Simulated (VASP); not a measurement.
A run of VASP 6.6.1:

The input INCAR:

```
  ALGO = All
  EDIFF = 1E-7
  EDIFFG = -0.04
  ENCUT = 620
  GGA = PE
  GGA_COMPAT = False
  IBRION = 2
  ISEARCH = 1
  ISIF = 3
  ISMEAR = 0
  KPAR = 4
  LASPH = True
  LCHARG = False
  LREAL = False
  LWAVE = False
  NELM = 300
  NELMIN = 4
  NSW = 90
  PREC = Accurate
  SIGMA = 0.1
```

File KPOINTS:

```
k-points
0
Gamma
  3 3 3
```

The input POSCAR:

```
Ge3Te2S
1.0
    3.4722894200      2.0047272300      4.4619597300
   -3.4722894200      2.0047272300      4.4619597300
    0.0000000000     -4.0094544600      4.4619597300
Ge Te S
3 2 1
Direct
    0.0000000000      0.0000000000      0.5000000000
    0.5000000000      0.0000000000      0.0000000000
    0.0000000000      0.5000000000      0.0000000000
    0.1511543200      0.1511543200      0.1511543200
    0.8488456800      0.8488456800      0.8488456800
    0.0000000000      0.0000000000      0.0000000000
```

Potentials or basis: VASP PAW PBE potentials, release 64 (Ge_d, Te, S).

Command:

```console
$ cat potpaw_PBE.64/Ge_d/POTCAR potpaw_PBE.64/Te/POTCAR potpaw_PBE.64/S/POTCAR > POTCAR
$ mpirun -np 4 vasp_std > vasp.out
```

Hardware: 4 MPI ranks on Intel(R) Xeon(R) 6975P-C (Granite Rapids), with other jobs on the host.

Question: How long does it take, and how much memory?

Answer: It took 62 min on 4 MPI ranks on Intel(R) Xeon(R) 6975P-C (Granite Rapids), on a shared host, peak memory 0.43 GiB a rank. Counts: scf iterations 1438, k points 6, ion steps 73.
